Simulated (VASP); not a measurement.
# Mg4C in VASP: notebook

The runs below take Mg4C through single point, with LDA.

Everything below comes from runs of VASP 6.6.1. Logs are shortened: lines on timing, memory, paths and dates and some standing lists are left out, and cuts for length are marked.

## Step 1: The cell of the first run

The cell holds a slab with vacuum, 5 atoms: a = 3.147 Å, b = 3.147 Å, c = 23.061 Å, α = 90.00°, β = 90.00°, γ = 120.00°.

## Step 2: Single point, LDA

Input file INCAR:

```
PREC = Accurate
ENCUT = 520
EDIFF = 1E-7
ISMEAR = 0
SIGMA = 0.1
LREAL = F
LASPH = T
NELM = 80
ALGO = Normal
ISIF = 2
LWAVE = F
LCHARG = T
LDIPOL = T
IDIPOL = 3
DIPOL = 0.5 0.5 0.382
LELF = T
LVHAR = T
LVACPOTAV = T
NBANDS = 14
```

Input file KPOINTS:

```
regular mesh
0
Gamma
  9 9 1
```

Input file POSCAR:

```
Mg4C
1.0
    3.1466128692      0.0000000000      0.0000000000
   -1.5733064346      2.7250466806      0.0000000000
    0.0000000000      0.0000000000     23.0605951812
Mg C
4 1
Direct
    0.6666666667      0.3333333333      0.1734560608
    0.3333333333      0.6666666666      0.2827092830
    0.6666666667      0.3333333333      0.3902185408
    0.3333333333      0.6666666666      0.5013138252
    0.3333333333      1.1666666666      0.5612007967
```

Potentials or basis: VASP PAW LDA potentials, release 64 (Mg, C).

The run is started by

```console
cat potpaw_LDA.64/Mg/POTCAR potpaw_LDA.64/C/POTCAR > POTCAR
mpirun -np 1 vasp_std > vasp.out
```

OUTCAR:

```text
PREC = Accurate
   ENCUT = 520
   EDIFF = 1E-7
   ISMEAR = 0
   LREAL = F
   LASPH = T
   NELM = 80
   ISIF = 2

 ion  position               nearest neighbor table
   1  0.667  0.333  0.173-   2 3.11   2 3.11   2 3.11
   2  0.333  0.667  0.283-   3 3.07   3 3.07   3 3.07   1 3.11   1 3.11   1 3.11
   3  0.667  0.333  0.390-   2 3.07   2 3.07   2 3.07   4 3.14   4 3.14   4 3.14
   4  0.333  0.667  0.501-   5 2.09   5 2.09   3 3.14   3 3.14   3 3.14
   5  0.333  0.167  0.561-   4 2.09   4 2.09

  LATTYP: Found a hexagonal cell.
 ALAT       =     3.1466128692
 C/A-ratio  =     7.3287042734

  Lattice vectors:

 A1 = (   3.1466128692,   0.0000000000,   0.0000000000)
 A2 = (  -1.5733064346,   2.7250466806,   0.0000000000)
 A3 = (   0.0000000000,   0.0000000000,  23.0605951812)

Analysis of symmetry for initial positions (statically):
=====================================================================
 Subroutine PRICEL returns:
 Original cell was already a primitive cell.

 Routine SETGRP: Setting up the symmetry group for a
 hexagonal supercell.

 Subroutine GETGRP returns: Found  2 space group operations
 (whereof  2 operations were pure point group operations)
 out of a pool of 24 trial point group operations.

The static configuration has the point symmetry C_1h.

Analysis of symmetry for dynamics (positions and initial velocities):
=====================================================================
 Subroutine PRICEL returns:
 Original cell was already a primitive cell.

 Routine SETGRP: Setting up the symmetry group for a
 hexagonal supercell.

 Subroutine GETGRP returns: Found  2 space group operations
 (whereof  2 operations were pure point group operations)
 out of a pool of 24 trial point group operations.

The dynamic configuration has the point symmetry C_1h.

 Subroutine INISYM returns: Found  2 space group operations
 (whereof  2 operations are pure point group operations),
 and found     1 'primitive' translations

----------------------------------------------------------------------------------------

                                     Primitive cell

  volume of cell :     197.7369

  direct lattice vectors                    reciprocal lattice vectors
     3.146612869  0.000000000  0.000000000     0.317802044  0.183483095  0.000000000
    -1.573306435  2.725046681  0.000000000     0.000000000  0.366966191  0.000000000
     0.000000000  0.000000000 23.060595181     0.000000000  0.000000000  0.043364015

  length of vectors
     3.146612869  3.146612869 23.060595181     0.366966191  0.366966191  0.043364015

  position of ions in fractional coordinates (direct lattice)
     0.666666667  0.333333333  0.173456061
     0.333333333  0.666666667  0.282709283
     0.666666667  0.333333333  0.390218541
     0.333333333  0.666666667  0.501313825
     0.333333333  0.166666667  0.561200797

  ion indices of the primitive-cell ions
   primitive index   ion index
                 1           1
                 2           2
                 3           3
                 4           4
                 5           5

----------------------------------------------------------------------------------------

 KPOINTS: regular mesh

Automatic generation of k-mesh.
 Grid dimensions read from file:
 generate k-points for:    9    9    1

 Generating k-lattice:

  Cartesian coordinates                     Fractional coordinates (reciprocal lattice)
     0.035311338  0.020387011  0.000000000     0.111111111 -0.000000000  0.000000000
     0.000000000  0.040774021  0.000000000     0.000000000  0.111111111  0.000000000
     0.000000000  0.000000000  0.043364015     0.000000000  0.000000000  1.000000000

  Length of vectors
     0.040774021  0.040774021  0.043364015

  Shift w.r.t. Gamma in fractional coordinates (k-lattice)
     0.000000000  0.000000000  0.000000000

 Subroutine IBZKPT returns following result:
 ===========================================

 Found     25 irreducible k-points:

 Following reciprocal coordinates:
            Coordinates               Weight
  0.000000  0.000000  0.000000      1.000000
  0.111111  0.000000  0.000000      2.000000
  0.000000  0.111111  0.000000      4.000000
  0.222222  0.000000  0.000000      2.000000
  0.000000  0.222222  0.000000      4.000000
  0.333333  0.000000  0.000000      2.000000
[... 16 lines left out ...]
 -0.222222 -0.444444  0.000000      4.000000
  0.444444  0.333333  0.000000      4.000000
   k-points           NKPTS =     25   k-points in BZ     NKDIM =     25   number of bands    NBANDS=     14
   number of dos      NEDOS =    301   number of ions     NIONS =      5
   total plane-waves  NPLWV = 103680
   dimension x,y,z NGX =    24 NGY =   24 NGZ =  180
   dimension x,y,z NGXF=    48 NGYF=   48 NGZF=  360
   ions per type =               4   1
   NGX,Y,Z   is equivalent  to a cutoff of  12.68, 12.68, 12.98 a.u.
   NGXF,Y,Z  is equivalent  to a cutoff of  25.36, 25.36, 25.95 a.u.
 SYSTEM =  unknown system
   PREC   = accura    normal or accurate (medium, high low for compatibility)
   ISTART =      0    job   : 0-new  1-cont  2-samecut
   ICHARG =      2    charge: 1-file 2-atom 10-const
   ISPIN  =      1    spin polarized calculation?
   LNONCOLLINEAR =      F non collinear calculations
   LSORBIT =      F    spin-orbit coupling
   LASPH  =      T    aspherical Exc in radial PAW
   ENCUT  =  520.0 eV  38.22 Ry    6.18 a.u.   5.85  5.85 42.88*2*pi/ulx,y,z
   NELM   =     80;   NELMIN=  2; NELMDL= -5     # of ELM steps
   EDIFF  = 0.1E-06   stopping-criterion for ELM
   LREAL  =      F    real-space projection
   EDIFFG = 0.1E-05   stopping-criterion for IOM
   NSW    =      0    number of steps for IOM
   IBRION =     -1    ionic relax: 0-MD 1-quasi-New 2-CG
   NFREE  =      0    steps in history (QN), initial steepest desc. (CG)
   ISIF   =      2    stress and relaxation
   ISYM   =      2    0-nonsym 1-usesym 2-fastsym
   POTIM  = 0.5000    time-step for ionic-motion
   TEBEG  =    0.0;   TEEND  =   0.0 temperature during run
   PSTRESS=    0.0 pullay stress
   NELECT =      12.0000    total number of electrons
   NUPDOWN=      -1.0000    fix difference up-down
   EMIN   =  10.00;   EMAX   =-10.00  energy-range for DOS
   EFERMI =   0.00;   METHOD = LEGACY
   ISMEAR =     0;   SIGMA  =   0.10  broadening in eV -4-tet -1-fermi 0-gaus
   EFERMI_NEDOS =   21; number of points for ismear=-14 and -15
   IALGO  =     38    algorithm
   IMIX   =      4    mixing-type and parameters
     AMIX     =   0.40;   BMIX     =  1.00
     AMIX_MAG =   1.60;   BMIX_MAG =  1.00
  volume/ion in A,a.u.               =      39.55       266.88
  Fermi-wavevector in a.u.,A,eV,Ry     =   0.643338  1.215733  5.631234  0.413884
  Thomas-Fermi vector in A             =   1.710305
   LORBIT       =      0    0 simple, 1 ext, 2 COOP (PROOUT), +10 PAW based schemes
   GGA     = CA    functional components
   LHFCALC =     F    Hartree Fock is set to
   AEXX    =    0.0000 exact exchange contribution
   IVDW    =     0    specifies the selected vdW correction
   LEPSILON=     F    determine dielectric tensor
   LRPA    =     F    only Hartree local field effects (RPA)
 non-spin polarized calculation
 Gauss-broadening in eV      SIGMA  =   0.10
  energy-cutoff  :      520.00
  volume of cell :      197.74
 maximum number of plane-waves:      5354
   NGX = 11   NGY = 11   NGZ = 85

 number of electron      12.0000000 magnetization

 dipolmoment           0.000000      0.000000      0.159670 electrons x Angstroem

 Free energy of the ion-electron system (eV)
  ---------------------------------------------------
  ext. energy  EPLUGINS =         0.00000000
  ---------------------------------------------------
  free energy    TOTEN  =       -11.47569042 eV

  energy without entropy =      -11.45468036  energy(sigma->0) =      -11.46518539

 E-fermi :  -1.6976     XC(G=0):  -5.1000

 val. band max:       -1.7027071306   @ k =  -0.4444   0.3333   0.0000
 cond. band min:      -1.6713884330   @ k =   0.4444   0.1111   0.0000
 fundamental gap:      0.0313186976
 Fermi energy:        -1.6975909833

 k-point     1 :       0.0000    0.0000    0.0000
  band No.  band energies     occupation
      1     -11.7640      2.00000
      2      -8.4291      2.00000
      3      -7.3280      2.00000
      4      -5.7146      2.00000
      5      -3.8446      2.00000
      6      -2.3252      2.00000
      7      -0.1698      0.00000
      8      -0.1463      0.00000
      9       0.5425      0.00000
     10       1.7049      0.00000
     11       3.1008      0.00000
     12       4.6402      0.00000
     13       5.3445      0.00000
     14       6.4406      0.00000

 k-point     2 :       0.1111    0.0000    0.0000
  band No.  band energies     occupation
      1     -11.6042      2.00000
      2      -8.1810      2.00000
      3      -7.0856      2.00000
      4      -5.4833      2.00000
      5      -3.6303      2.00000
      6      -2.1449      2.00000
      7      -0.2862      0.00000
      8      -0.2569      0.00000
      9       0.1850      0.00000
     10       1.9495      0.00000
     11       3.3379      0.00000
     12       4.8708      0.00000
     13       5.5723      0.00000
     14       6.4700      0.00000

 k-point     3 :       0.0000    0.1111    0.0000
  band No.  band energies     occupation
      1     -11.6035      2.00000
      2      -8.1810      2.00000
      3      -7.0855      2.00000
      4      -5.4823      2.00000
      5      -3.6297      2.00000
      6      -2.1508      2.00000
      7      -0.6893      0.00000
      8       0.0688      0.00000
      9       0.3447      0.00000
     10       1.9396      0.00000
     11       3.3318      0.00000
     12       4.8688      0.00000
     13       5.5680      0.00000
     14       6.5332      0.00000

 k-point     4 :       0.2222    0.0000    0.0000
  band No.  band energies     occupation
      1     -11.1536      2.00000
      2      -7.4411      2.00000
      3      -6.3644      2.00000
      4      -4.8030      2.00000
      5      -3.0182      2.00000
      6      -1.7284      1.33738
      7      -1.4799      0.00208
      8      -0.5624      0.00000
      9       0.6810      0.00000
     10       2.5525      0.00000
     11       3.3399      0.00000
     12       3.8009      0.00000
     13       4.4732      0.00000
     14       5.3012      0.00000

 k-point     5 :       0.0000    0.2222    0.0000
  band No.  band energies     occupation
      1     -11.1505      2.00000
      2      -7.4411      2.00000
      3      -6.3635      2.00000
      4      -4.7966      2.00000
      5      -3.0122      2.00000
      6      -2.0140      1.99999
      7      -1.5481      0.03450
      8      -0.0405      0.00000
      9       0.6748      0.00000
     10       2.5725      0.00000
     11       3.2928      0.00000
[... 276 lines left out ...]
 k-point    22 :       0.3333    0.2222    0.0000
  band No.  band energies     occupation
      1      -9.7701      2.00000
      2      -4.0340      2.00000
      3      -3.6988      2.00000
      4      -2.7844      2.00000
      5      -2.4681      2.00000
      6      -1.9130      1.99769
      7      -1.6252      0.30606
      8      -0.8223      0.00000
      9      -0.4635      0.00000
     10       0.3418      0.00000
     11       1.0535      0.00000
     12       1.4192      0.00000
     13       1.7363      0.00000
     14       2.9229      0.00000

 k-point    23 :      -0.2222   -0.4444    0.0000
  band No.  band energies     occupation
      1      -9.7640      2.00000
      2      -4.1021      2.00000
      3      -3.7526      2.00000
      4      -2.8234      2.00000
      5      -2.2398      2.00000
      6      -1.9254      1.99873
      7      -1.7521      1.55900
      8      -0.6852      0.00000
      9      -0.4259      0.00000
     10       0.3962      0.00000
     11       0.9665      0.00000
     12       1.3839      0.00000
     13       1.7868      0.00000
     14       2.9870      0.00000

 k-point    24 :       0.4444    0.3333    0.0000
  band No.  band energies     occupation
      1      -9.7654      2.00000
      2      -4.0723      2.00000
      3      -3.7389      2.00000
      4      -2.8609      2.00000
      5      -2.2885      2.00000
      6      -1.8695      1.98492
      7      -1.7598      1.62101
      8      -0.6747      0.00000
      9      -0.4378      0.00000
     10       0.3288      0.00000
     11       0.9456      0.00000
     12       1.5336      0.00000
     13       1.7011      0.00000
     14       2.9893      0.00000

 [... further k-points ...]
[... 5 lines left out ...]
  --------------------------------------------------------------------------------------
  -------------------------------------------------------------------------------------
  Total       -2.4891029     -0.8456271      0.3959602     -1.4232918      0.1516588      0.2626808
  in kB      -20.1681315     -6.8517531      3.2082955    -11.5323220      1.2288261      2.1283893
  external PRESSURE =      -7.9371963 kB  Pullay stress =       0.0000000 kB

 VOLUME and BASIS-vectors are now :
 -----------------------------------------------------------------------------
  energy-cutoff  :      520.00
  volume of cell :      197.74
      direct lattice vectors                 reciprocal lattice vectors
     3.146612869  0.000000000  0.000000000     0.317802044  0.183483095  0.000000000
    -1.573306435  2.725046681  0.000000000     0.000000000  0.366966191  0.000000000
     0.000000000  0.000000000 23.060595181     0.000000000  0.000000000  0.043364015

 POSITION                                       TOTAL-FORCE (eV/Angst)
 -----------------------------------------------------------------------------------
      1.57331      0.90835      4.00000        -0.010188     -0.005882     -0.039541
     -0.00000      1.81670      6.51944         0.004261      0.002460     -0.016198
      1.57331      0.90835      8.99867        -0.049169     -0.028388      0.000914
     -0.00000      1.81670     11.56060        -0.003142     -0.001814      0.045977
      0.78665      0.45417     12.94162         0.058237      0.033623      0.008849
 -----------------------------------------------------------------------------------
    total drift:                                0.000258      0.000149     -0.000262

  FREE ENERGIE OF THE ION-ELECTRON SYSTEM (eV)
  ---------------------------------------------------
  free  energy   TOTEN  =       -11.4756904231 eV

  energy  without entropy=      -11.4546803609  energy(sigma->0) =      -11.46518539

 vacuum level on the upper side and lower side of the slab         5.605         2.236
```

Wall time 3.5 min (1 thread of AMD EPYC 7R13, shared host); peak memory 0.28 GiB.

Results:

```
Free energy            : -11.4757 eV
Largest force          : 0.068 eV/Å
Band gap on the k mesh : zero (bands 6 and 7 overlap by 0.14 eV)
```

Forces on the atoms (eV/Å):
```
Mg  -0.010 -0.006 -0.040
Mg   0.004  0.002 -0.016
Mg  -0.049 -0.028  0.001
Mg  -0.003 -0.002  0.046
C    0.058  0.034  0.009
```

## Step 3: Single point, LDA

Input file INCAR:

```
PREC = Accurate
ENCUT = 520
EDIFF = 1E-7
ISMEAR = 0
SIGMA = 0.1
LREAL = False
LASPH = True
NELM = 60
ALGO = Normal
ISIF = 2
LWAVE = False
LCHARG = True
LDIPOL = True
IDIPOL = 3
DIPOL = 0.5 0.5 0.386
GGA = CA
LELF = True
LVHAR = True
LVACPOTAV = True
NBANDS = 14
```

Input file KPOINTS:

```
Automatic mesh
0
Gamma
  9 9 1
```

Input file POSCAR:

```
Mg4C
1.0
    3.1466128692      0.0000000000      0.0000000000
   -1.5733064346      2.7250466806      0.0000000000
    0.0000000000      0.0000000000     23.0605951812
Mg C
4 1
Direct
    0.6666666666      0.3333333333      0.1734560608
    0.3333333334      0.6666666667      0.2827092830
    0.6666666666      0.3333333333      0.3902185408
    0.3333333334      0.6666666667      0.5013138252
    0.5000000000      1.0000000000      0.5813732561
```

Potentials or basis: VASP PAW LDA potentials, release 64 (Mg, C).

The run is started by

```console
cat potpaw_LDA.64/Mg/POTCAR potpaw_LDA.64/C/POTCAR > POTCAR
mpirun -np 1 vasp_std > vasp.out
```

Run time: 3.5 min. Hardware: 1 thread of AMD EPYC 7R13, shared host; peak memory 0.28 GiB.

Results (log left out):

| Quantity | Value |
| --- | --- |
| Free energy | -10.7304 eV |
| Largest force | 1.090 eV/Å |
| Band gap on the k mesh | 0.04 eV (least direct gap 0.06 eV) |

Forces on the atoms (eV/Å):
```
Mg   0.000 -0.010 -0.055
Mg   0.000 -0.013 -0.004
Mg   0.000 -0.039  0.043
Mg   0.000 -1.027  0.013
C    0.000  1.090  0.003
```

Levels at points of the mesh, in eV from the valence-band top:
| k point | band 3 | band 4 | band 5 | band 6 | band 7 | band 8 | band 9 | band 10 |
| --- | --- | --- | --- | --- | --- | --- | --- | --- |
| (0.00, 0.00, 0.00) | -5.69 | -4.18 | -2.30 | -0.86 | 1.11 | 2.25 | 2.35 | 3.07 |

Caveat: the smearing spreads over this small gap.

(Continued in part 2 of 2.)

The gap in the log of VASP goes by the Fermi energy; the results here count the filled bands.